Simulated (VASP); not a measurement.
A run of VASP 6.6.1 is set up as follows.

INCAR

```
SYSTEM = CuTe
ALGO = Normal ; EDIFF = 1E-6
ENCUT = 600 ; GGA = CA
GGA_COMPAT = .FALSE. ; ISIF = 2
ISMEAR = 0 ; ISPIN = 2
LASPH = .TRUE. ; LCHARG = .FALSE.
LMAXMIX = 4 ; LORBIT = 11
LREAL = .FALSE. ; LWAVE = .FALSE.
MAGMOM = 1 0 ; NBANDS = 20
NELM = 200 ; PREC = Accurate
SIGMA = 0.05
```

KPOINTS

```
k-points
0
G
  5 5 5
  0 0 0
```

Contents of POSCAR:

```
CuTe
1.0
    0.0000000000      3.1685600600      3.1685600600
    3.1685600600      0.0000000000      3.1685600600
    3.1685600600      3.1685600600      0.0000000000
Cu Te
1 1
Direct
    0.0000000000      0.0000000000      0.0000000000
    0.2500000000      0.2500000000      0.2500000000
```

Potentials or basis: VASP PAW LDA potentials, release 64 (Cu, Te).

Command:

```bash
$ cat potpaw_LDA.64/Cu/POTCAR potpaw_LDA.64/Te/POTCAR > POTCAR
$ mpirun -np 1 vasp_std > vasp.out
```

(1) Predict the net moment.

(2) Estimate the pressure.

Results:

(1) 0.00 μB per cell.

(2) -10.7 GPa.

Caveat: the cell stands under tension.

Timing: the LDA single point behind this (2 atoms in its input) needed 24 s of wall time on one MPI rank of Intel Xeon 8481C. The host was shared with other jobs.
